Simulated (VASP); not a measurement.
A run of VASP 6.6.1 is set up as follows.

The input INCAR:

```
ALGO = Fast
EDIFF = 1E-6
ENCUT = 520
GGA = PE
ISIF = 2
ISMEAR = 0
LASPH = T
LCHARG = F
LREAL = F
LWAVE = F
NBANDS = 36
NELM = 60
PREC = Accurate
SIGMA = 0.15
```

The input KPOINTS:

```
k-points
0
Gamma
  17 17 5
```

Contents of POSCAR:

```
Mo
1.0
   -1.5802339368      1.5802339368     -1.5802339368
   -1.5802339368     -1.5802339368      1.5802339368
    0.0000000000      7.1976483431      5.0906697607
Mo
4
Direct
   -0.3000583553      0.3000583553      0.9001750658
    0.4571345207      0.5428654793      0.1285964380
   -0.1285964380      0.1285964380      0.3857893139
    0.2856726034      0.7143273966      0.6429821899
```

Potentials or basis: VASP PAW PBE potentials, release 64 (Mo_sv).

Run with:

```console
$ cat potpaw_PBE.64/Mo_sv/POTCAR > POTCAR
$ mpirun -np 1 vasp_std > vasp.out
```

(1) Estimate the pressure.

(2) Estimate the largest force.

(3) What does it give for the band gap on the k mesh?

Answers

(1) 20.2 GPa.

(2) 6.136 eV/Å.

(3) zero (bands 28 and 29 overlap by 2.42 eV).

Caveat: the cell differs from its parent crystal (the part above a cut slid along it); the stress differs along the axes, from 7 to 38 GPa; forces of over 1 eV/Å act on the atoms, so gaps and moduli don't describe the material at rest.

The PBE single point behind this (4 atoms in its input) needed 6.3 min on one MPI rank of Intel Xeon 6975P-C (Granite Rapids). The host was shared, so the time is rough.
